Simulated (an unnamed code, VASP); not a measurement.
# Ti2AlC in VASP and in the unnamed code

```
Ti Al C
1.0
     3.01462    0.00000    0.00000
    -1.50731    2.61074    0.00000
     0.00000    0.00000   13.51163
Ti Al C
4 2 2
Direct
  0.33333 0.66667 0.08345
  0.66667 0.33333 0.58345
  0.66667 0.33333 0.91655
  0.33333 0.66667 0.41655
  0.33333 0.66667 0.75000
  0.66667 0.33333 0.25000
  0.00000 0.00000 0.00000
  0.00000 0.00000 0.50000
```

Alike in both runs: functional LDA; k mesh 12 × 12 × 4; occupations gaussian, width 0.1 eV; no spin polarisation.

The unnamed code relaxed the structure, and its values are those at the end. VASP's run is a single point on that final structure, the one shown.

|  | VASP | unnamed code |
| --- | --- | --- |
| version | VASP 6.6.1 | unnamed code |
| potentials or method | VASP PAW LDA potentials, release 64 (Ti_sv, Al, C) | scalar-relativistic, plane waves, PAW |
| plane-wave cutoff (eV) | 600 | 420 |
| valence electrons in the cell | 62 | 62 |

|  | VASP | unnamed code | unnamed code less VASP |
| --- | --- | --- | --- |
| gap on the k mesh at the Fermi level (eV) | none | none | - |
| pressure (GPa) | 0.3 | 0.0 | -0.32 |
| rms of the force components (eV/Å) | 0.019 | 0.000 | -0.0192 |

LDA's correlation is that of Perdew and Zunger in VASP and of Perdew and Wang (1992) in the unnamed code. A gap of «none» marks a metal or a gap that the smearing closes.

Cost of the runs:

|  | VASP | unnamed code |
| --- | --- | --- |
| wall time | not given | 70 s |
| run on | 1 core | 2 threads |
| processor | virtual AMD Turin | virtual AMD Turin (Zen 5) |
| launch command | `mpirun -np 1 vasp_std > vasp.out` | `dft run input.yaml --threads 2 --pin off --max-ram 6144MiB --backend cpu --events-out ev --progress --plain --runs-dir out` |

Each run was timed once on a shared host, so it is rough. The unnamed code's time covers its whole relaxation, of 9 steps. The unnamed code was a development build. These times show the scale of the cost.
